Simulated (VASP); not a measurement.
# Zr3SiC (an interface model) in VASP: notebook

Zr3SiC (an interface model) is run at these levels: PBE+D3(BJ); tasks: single point, relaxation of the atoms.

Program: VASP 6.6.1. These are calculated values, not measurements. Logs are shortened: lines on timing, memory, paths and dates and some standing lists are left out, and cuts for length are marked.

## Step 1: The cell of the first run

The cell holds layers of an interface, 5 atoms: a = 3.091 Å, b = 3.091 Å, c = 22.005 Å, α = 90.00°, β = 90.00°, γ = 120.00°.

## Step 2: Single point, PBE+D3(BJ)

The input, INCAR:

```
SYSTEM = Zr3SiC
PREC = Accurate
ENCUT = 520
EDIFF = 1E-6
ISMEAR = 1
SIGMA = 0.1
LREAL = .False.
LASPH = .True.
NELM = 120
ALGO = Normal
ISIF = 2
LWAVE = .False.
LCHARG = .False.
LDIPOL = .True.
IDIPOL = 3
DIPOL = 0.5 0.5 0.529
GGA = PE
IVDW = 12
NBANDS = 30
GGA_COMPAT = .False.
NELMDL = -8
```

The input, KPOINTS:

```
Automatic mesh
0
Gamma
  8 8 1
  0 0 0
```

The input, POSCAR:

```
Zr3SiC
1.0
    3.0912746496      0.0000000000      0.0000000000
   -1.5456373248      2.6771223766      0.0000000000
    0.0000000000      0.0000000000     22.0049972221
Zr Si C
3 1 1
Direct
    0.3333333333      0.6666666667      0.3181095607
    0.6666666667      0.3333333333      0.4326998749
    0.3333333333      0.6666666667      0.5594059513
    1.0000000000      0.0000000000      0.6632943164
    0.3333333333      0.6666666667      0.6700792902
```

Potentials or basis: VASP PAW PBE potentials, release 64 (Zr_sv, Si, C).

On the command line:

```console
cat potpaw_PBE.64/Zr_sv/POTCAR potpaw_PBE.64/Si/POTCAR potpaw_PBE.64/C/POTCAR > POTCAR
mpirun -np 1 vasp_std > vasp.out
```

OUTCAR:

```text
SYSTEM = Zr3SiC
   PREC = Accurate
   ENCUT = 520
   EDIFF = 1E-6
   ISMEAR = 1
   LREAL = .False.
   LASPH = .True.
   NELM = 120
   ISIF = 2
   GGA = PE
   IVDW = 12
   NELMDL = -8
 IVDW          = 12

 ion  position               nearest neighbor table
   1  0.333  0.667  0.318-   2 3.09   2 3.09   2 3.09
   2  0.667  0.333  0.433-   1 3.09   1 3.09   1 3.09   3 3.31   3 3.31   3 3.31
   3  0.333  0.667  0.559-   5 2.44   4 2.90   4 2.90   4 2.90   2 3.31   2 3.31   2 3.31
   4  0.000  0.000  0.663-   5 1.79   5 1.79   5 1.79   3 2.90   3 2.90   3 2.90
   5  0.333  0.667  0.670-   4 1.79   4 1.79   4 1.79   3 2.44

  LATTYP: Found a hexagonal cell.
 ALAT       =     3.0912746496
 C/A-ratio  =     7.1184219186

  Lattice vectors:

 A1 = (   3.0912746496,   0.0000000000,   0.0000000000)
 A2 = (  -1.5456373248,   2.6771223766,   0.0000000000)
 A3 = (   0.0000000000,   0.0000000000,  22.0049972221)

Analysis of symmetry for initial positions (statically):
=====================================================================
 Subroutine PRICEL returns:
 Original cell was already a primitive cell.

 Routine SETGRP: Setting up the symmetry group for a
 hexagonal supercell.

 Subroutine GETGRP returns: Found  6 space group operations
 (whereof  6 operations were pure point group operations)
 out of a pool of 24 trial point group operations.

The static configuration has the point symmetry C_3v.

Analysis of symmetry for dynamics (positions and initial velocities):
=====================================================================
 Subroutine PRICEL returns:
 Original cell was already a primitive cell.

 Routine SETGRP: Setting up the symmetry group for a
 hexagonal supercell.

 Subroutine GETGRP returns: Found  6 space group operations
 (whereof  6 operations were pure point group operations)
 out of a pool of 24 trial point group operations.

The dynamic configuration has the point symmetry C_3v.

 Subroutine INISYM returns: Found  6 space group operations
 (whereof  6 operations are pure point group operations),
 and found     1 'primitive' translations

----------------------------------------------------------------------------------------

                                     Primitive cell

  volume of cell :     182.1072

  direct lattice vectors                    reciprocal lattice vectors
     3.091274650  0.000000000  0.000000000     0.323491153  0.186767704  0.000000000
    -1.545637325  2.677122377  0.000000000     0.000000000  0.373535408  0.000000000
     0.000000000  0.000000000 22.004997222     0.000000000  0.000000000  0.045444223

  length of vectors
     3.091274650  3.091274650 22.004997222     0.373535408  0.373535408  0.045444223

  position of ions in fractional coordinates (direct lattice)
     0.333333333  0.666666667  0.318109561
     0.666666667  0.333333333  0.432699875
     0.333333333  0.666666667  0.559405951
     0.000000000  0.000000000  0.663294316
     0.333333333  0.666666667  0.670079290

  ion indices of the primitive-cell ions
   primitive index   ion index
                 1           1
                 2           2
                 3           3
                 4           4
                 5           5

----------------------------------------------------------------------------------------

 KPOINTS: Automatic mesh

Automatic generation of k-mesh.
 Grid dimensions read from file:
 generate k-points for:    8    8    1

 Generating k-lattice:

  Cartesian coordinates                     Fractional coordinates (reciprocal lattice)
     0.040436394  0.023345963  0.000000000     0.125000000  0.000000000  0.000000000
     0.000000000  0.046691926  0.000000000     0.000000000  0.125000000  0.000000000
     0.000000000  0.000000000  0.045444223     0.000000000  0.000000000  1.000000000

  Length of vectors
     0.046691926  0.046691926  0.045444223

  Shift w.r.t. Gamma in fractional coordinates (k-lattice)
     0.000000000  0.000000000  0.000000000

 Subroutine IBZKPT returns following result:
 ===========================================

 Found     10 irreducible k-points:

 Following reciprocal coordinates:
            Coordinates               Weight
  0.000000  0.000000  0.000000      1.000000
  0.125000  0.000000  0.000000      6.000000
  0.250000  0.000000  0.000000      6.000000
  0.375000  0.000000  0.000000      6.000000
  0.500000  0.000000  0.000000      3.000000
  0.125000  0.125000  0.000000      6.000000
  0.250000  0.125000  0.000000     12.000000
  0.375000  0.125000  0.000000     12.000000
  0.250000  0.250000  0.000000      6.000000
  0.375000  0.250000  0.000000      6.000000
   k-points           NKPTS =     10   k-points in BZ     NKDIM =     10   number of bands    NBANDS=     30
   number of dos      NEDOS =    301   number of ions     NIONS =      5
   total plane-waves  NPLWV =  96768
   dimension x,y,z NGX =    24 NGY =   24 NGZ =  168
   dimension x,y,z NGXF=    48 NGYF=   48 NGZF=  336
   ions per type =               3   1   1
   NGX,Y,Z   is equivalent  to a cutoff of  12.91, 12.91, 12.69 a.u.
   NGXF,Y,Z  is equivalent  to a cutoff of  25.81, 25.81, 25.38 a.u.
 SYSTEM =  Zr3SiC
   PREC   = accura    normal or accurate (medium, high low for compatibility)
   ISTART =      0    job   : 0-new  1-cont  2-samecut
   ICHARG =      2    charge: 1-file 2-atom 10-const
   ISPIN  =      1    spin polarized calculation?
   LNONCOLLINEAR =      F non collinear calculations
   LSORBIT =      F    spin-orbit coupling
   LASPH  =      T    aspherical Exc in radial PAW
   ENCUT  =  520.0 eV  38.22 Ry    6.18 a.u.   5.75  5.75 40.91*2*pi/ulx,y,z
   NELM   =    120;   NELMIN=  2; NELMDL= -8     # of ELM steps
   EDIFF  = 0.1E-05   stopping-criterion for ELM
   LREAL  =      F    real-space projection
[... 7 lines left out ...]
   TEBEG  =    0.0;   TEEND  =   0.0 temperature during run
   PSTRESS=    0.0 pullay stress
   NELECT =      44.0000    total number of electrons
   NUPDOWN=      -1.0000    fix difference up-down
   EMIN   =  10.00;   EMAX   =-10.00  energy-range for DOS
   EFERMI =   0.00;   METHOD = LEGACY
   ISMEAR =     1;   SIGMA  =   0.10  broadening in eV -4-tet -1-fermi 0-gaus
   EFERMI_NEDOS =   21; number of points for ismear=-14 and -15
   IALGO  =     38    algorithm
   IMIX   =      4    mixing-type and parameters
     AMIX     =   0.40;   BMIX     =  1.00
     AMIX_MAG =   1.60;   BMIX_MAG =  1.00
  volume/ion in A,a.u.               =      36.42       245.78
  Fermi-wavevector in a.u.,A,eV,Ry     =   1.019647  1.926854 14.145716  1.039681
  Thomas-Fermi vector in A             =   2.153173
   LORBIT       =      0    0 simple, 1 ext, 2 COOP (PROOUT), +10 PAW based schemes
   GGA     = PE    functional components
   LHFCALC =     F    Hartree Fock is set to
   AEXX    =    0.0000 exact exchange contribution
   IVDW    =    12    specifies the selected vdW correction
   LEPSILON=     F    determine dielectric tensor
   LRPA    =     F    only Hartree local field effects (RPA)
 non-spin polarized calculation
 Methfessel and Paxton  Order N= 1 SIGMA  =   0.10
  energy-cutoff  :      520.00
  volume of cell :      182.11
 maximum number of plane-waves:      4932
 NGX is ok and might be reduce to    24
   NGX = 11   NGY = 11   NGZ = 81

 dipolmoment           0.000000      0.000000     -0.006103 electrons x Angstroem

 number of electron      44.0000000 magnetization

 dipolmoment           0.000000      0.000000      0.022590 electrons x Angstroem

 Free energy of the ion-electron system (eV)
  ---------------------------------------------------
  ext. energy  EPLUGINS =         0.00000000
  ---------------------------------------------------
  free energy    TOTEN  =       -39.01095707 eV

  energy without entropy =      -39.00634752  energy(sigma->0) =      -39.00942055

 E-fermi :   2.2143     XC(G=0):  -6.0909

 val. band max:        2.2092468356   @ k =   0.3750   0.0000   0.0000
 cond. band min:       2.2823252594   @ k =   0.1250   0.0000   0.0000
 fundamental gap:      0.0730784238
 Fermi energy:         2.2143308420

 k-point     1 :       0.0000    0.0000    0.0000
  band No.  band energies     occupation
      1     -46.5168      2.00000
      2     -46.2146      2.00000
      3     -46.1639      2.00000
      4     -24.8530      2.00000
      5     -24.4386      2.00000
      6     -24.0119      2.00000
[... 22 lines left out ...]
     29       5.0836      0.00000
     30       5.6239      0.00000

 k-point     2 :       0.1250    0.0000    0.0000
  band No.  band energies     occupation
      1     -46.4950      2.00000
      2     -46.1927      2.00000
      3     -46.1453      2.00000
      4     -24.8131      2.00000
      5     -24.4203      2.00000
      6     -24.1746      2.00000
[... 22 lines left out ...]
     29       4.8316      0.00000
     30       5.3465      0.00000

 k-point     3 :       0.2500    0.0000    0.0000
  band No.  band energies     occupation
      1     -46.4420      2.00000
      2     -46.1386      2.00000
      3     -46.1005      2.00000
      4     -24.7329      2.00000
      5     -24.5478      2.00000
      6     -24.3762      2.00000
[... 22 lines left out ...]
     29       5.3177      0.00000
     30       5.4257      0.00000

 k-point     4 :       0.3750    0.0000    0.0000
  band No.  band energies     occupation
      1     -46.3883      2.00000
      2     -46.0824      2.00000
      3     -46.0568      2.00000
      4     -24.9120      2.00000
      5     -24.7360      2.00000
      6     -24.5983      2.00000
[... 154 lines left out ...]
     29       6.2315      0.00000
     30       6.3968      0.00000

 k-point     9 :       0.2500    0.2500    0.0000
  band No.  band energies     occupation
      1     -46.3660      2.00000
      2     -46.0579      2.00000
      3     -46.0396      2.00000
      4     -24.8612      2.00000
      5     -24.6829      2.00000
      6     -24.5701      2.00000
[... 22 lines left out ...]
     29       5.5228      0.00000
     30       6.7029      0.00000

 k-point    10 :       0.3750    0.2500    0.0000
  band No.  band energies     occupation
      1     -46.3501      2.00000
      2     -46.0392      2.00000
      3     -46.0288      2.00000
      4     -24.8682      2.00000
      5     -24.6877      2.00000
      6     -24.5952      2.00000
[... 22 lines left out ...]
     29       6.0111      0.00000
     30       6.8061      0.00000

------------------------ aborting loop because EDIFF is reached ----------------------------------------

 vacuum level on the upper side and lower side of the slab       (xc-potential included)        -0.008        -0.555

 Edisp (eV)   -1.77654

 E8    (eV) :    -0.8820

  FORCE on cell =-STRESS in cart. coord.  units (eV):
  Direction    XX          YY          ZZ          XY          YZ          ZX
  --------------------------------------------------------------------------------------
  -------------------------------------------------------------------------------------
  Total       3.22371     3.22371    -0.16800     0.00000     0.00000     0.00000
  in kB      28.36219    28.36219    -1.47805     0.00000     0.00000     0.00000
  external pressure =       18.42 kB  Pullay stress =        0.00 kB

 VOLUME and BASIS-vectors are now :
 -----------------------------------------------------------------------------
  energy-cutoff  :      520.00
  volume of cell :      182.11
      direct lattice vectors                 reciprocal lattice vectors
     3.091274650  0.000000000  0.000000000     0.323491153  0.186767704  0.000000000
    -1.545637325  2.677122377  0.000000000     0.000000000  0.373535408  0.000000000
     0.000000000  0.000000000 22.004997222     0.000000000  0.000000000  0.045444223

 POSITION                                       TOTAL-FORCE (eV/Angst)
 -----------------------------------------------------------------------------------
     -0.00000      1.78475      7.00000         0.000000     -0.000000     -0.009892
      1.54564      0.89237      9.52156        -0.000000      0.000000      0.029986
     -0.00000      1.78475     12.30973        -0.000000      0.000000      0.014095
      0.00000      0.00000     14.59579         0.000000     -0.000000     -0.033729
     -0.00000      1.78475     14.74509         0.000000     -0.000000     -0.000460
 -----------------------------------------------------------------------------------
    total drift:                                0.000000     -0.000000     -0.000232

  FREE ENERGIE OF THE ION-ELECTRON SYSTEM (eV)
  ---------------------------------------------------
  free  energy   TOTEN  =       -40.7874942971 eV

  energy  without entropy=      -40.7828847472  energy(sigma->0) =      -40.78595778

 vacuum level on the upper side and lower side of the slab         6.556         5.994
```

It took 3.9 min on 1 thread of Intel Xeon 8259CL, shared host; peak memory 0.33 GiB.

Results:

```yaml
Free_energy: -40.7875 eV
Largest_force: 0.034 eV/Å
Band_gap_on_the_k_mesh: zero (bands 22 and 23 overlap by 0.88 eV)
Dispersion_energy_per_atom: -0.355 eV
```

Forces on the atoms (eV/Å):
```
Zr   0.000  0.000 -0.010
Zr   0.000  0.000  0.030
Zr   0.000  0.000  0.014
Si   0.000  0.000 -0.034
C    0.000  0.000  0.000
```

Levels at points of the mesh, in eV from the Fermi level:
```
           k point  band 18  band 19  band 20  band 21  band 22  band 23  band 24  band 25  band 26  band 27
(0.00, 0.00, 0.00)    -2.43    -2.43    -0.41     0.12     0.79     1.08     1.08     1.24     1.24     1.50
(0.50, 0.00, 0.00)    -2.59    -1.99    -1.87    -1.29    -0.30     0.69     1.35     1.60     2.15     2.88
```

(Part 1 of 2 ends here.)

The gap in the log of VASP goes by the Fermi energy; the results here count the filled bands.